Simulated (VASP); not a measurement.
Runs of VASP 6.6.1 on HfO2. The structure is that of space group Fm-3m (No. 225), or close to it. The cells are those of the table. 

```tsv
task	cell	gap on the mesh (eV)	pressure (GPa)
single point	a = 3.543 Å, angles 60.0°, 3 atoms	3.76	1.5
relaxation of cell and atoms	relaxed to 8 GPa from a = 3.553 Å, angles 60.0°, 3 atoms	(a)	8.0
single point	a = 3.507 Å, angles 60.0°, 3 atoms	3.84	10.6
single point	a = 3.533 Å, angles 60.0°, 3 atoms	(b)	3.8
```

Alike in all rows: level PBEsol; potentials or basis VASP PAW PBE potentials, release 64 (Hf_pv, O); no spin polarisation; k mesh 8 × 8 × 8; smearing gaussian 0.01 eV.

Problem. Fill in the values left out.

Solution. (a) 3.82; (b) 3.79.

Caveats: the PAW data sets were made with another functional, which shifts forces and pressure a little; spin-orbit coupling is left out, which moves the levels of the heavy elements; the cell stands under pressure (at least some runs); the cell is relaxed towards a set pressure, so the run minimises the enthalpy, not the energy (at least some runs).

A k mesh can miss the band edges, and the runs leave out spin-orbit coupling on Hf.

Wall time of the runs with 3 atoms in the input: PBEsol single point (3 runs), 30 to 36 s each; PBEsol cell relaxation, 2.1 min. They ran on one MPI rank of Intel Xeon 8259CL. Launch command: `mpirun -np 1 vasp_std > vasp.out`. The times give a sense of scale, and aren't a controlled comparison. The hosts were shared with other jobs.
